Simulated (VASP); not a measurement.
Wanted: the native input for a VASP 6.6.1 run.

```
Task                   : single point
Functional             : PBE
Potentials or basis    : VASP PAW PBE potentials, release 64 (Ca_sv)
Cutoff                 : 500 eV
k mesh                 : 8 × 8 × 8
Occupations            : fermi-dirac, width 0.05 eV
Spin                   : no spin polarisation
Dipole correction      : no
Further INCAR settings : ALGO = Normal; EDIFF = 1e-06; NBANDS = 11
```

The structure of Ca lies in POSCAR:

```
Ca
1.0
    3.9058547186      0.0000000000      0.0000000000
    1.9529273593      3.3825694098      0.0000000000
    1.9529273593      1.1275231366      3.1891170233
Ca
1
Direct
    0.0000000000      0.0000000000      0.0000000000
```

These files were run (other wordings do the same):

INCAR

```
SYSTEM = Ca
PREC = Accurate
ENCUT = 500
EDIFF = 1E-6
ISMEAR = -1
SIGMA = 0.05
LREAL = .FALSE.
LASPH = .TRUE.
NELM = 120
ALGO = Normal
ISIF = 2
LWAVE = .FALSE.
LCHARG = .FALSE.
GGA = PE
NBANDS = 11
GGA_COMPAT = .FALSE.
```

KPOINTS

```
regular mesh
0
G
  8 8 8
  0 0 0
```

Potentials or basis: VASP PAW PBE potentials, release 64 (Ca_sv).

The run is started by

```console
$ cat potpaw_PBE.64/Ca_sv/POTCAR > POTCAR
$ mpirun -np 1 vasp_std > vasp.out
```

Results of the run:

```json
{
  "Pressure": "0.0 GPa",
  "Band gap on the k mesh": "zero (bands 5 and 6 overlap by 0.36 eV)"
}
```

Run time: 8.8 s on 1 thread of Intel Xeon 8481C, with other jobs on the host, peak memory 0.16 GiB.
